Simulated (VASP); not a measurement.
Write the native input for VASP 6.6.1 that does the following.

```
Task                   : single point
Functional             : PBE
Potentials or basis    : VASP PAW PBE potentials, release 64 (Si)
Cutoff                 : 500 eV
k mesh                 : 22 × 22 × 22
Occupations            : gaussian, width 0.1 eV
Spin                   : no spin polarisation
Dipole correction      : no
Further INCAR settings : ALGO = Normal; EDIFF = 1e-06; NBANDS = 8
```

The structure of Si lies in POSCAR:

```
Si
1.0
    2.5320903970      0.0000000000      0.0000000000
    0.0000000000      2.5320903970      0.0000000000
    0.0000000000      0.0000000000      2.5327586265
Si
1
Direct
    0.0000000000      0.0000000000      0.5000000000
```

The cell was generated, and may not be a known phase.

One way to write it, as run:

INCAR

```
SYSTEM = Si
PREC = Accurate ; ENCUT = 500
EDIFF = 1E-6 ; ISMEAR = 0
SIGMA = 0.1 ; LREAL = .False.
LASPH = .True. ; NELM = 120
ALGO = Normal ; ISIF = 2
LWAVE = .False. ; LCHARG = .False.
GGA = PE ; NBANDS = 8
GGA_COMPAT = .False.
```

KPOINTS

```
Automatic mesh
0
Gamma
  22 22 22
  0 0 0
```

Potentials or basis: VASP PAW PBE potentials, release 64 (Si).

Command:

```bash
$ cat potpaw_PBE.64/Si/POTCAR > POTCAR
$ mpirun -np 1 vasp_std > vasp.out
```

Results of the run:

The pressure is 0.0 GPa and the band gap on the k mesh is zero (bands 2 and 3 overlap by 10.31 eV).

It took 35 s on 1 thread of Intel Xeon 8481C (shared host), peak memory 0.2 GiB.
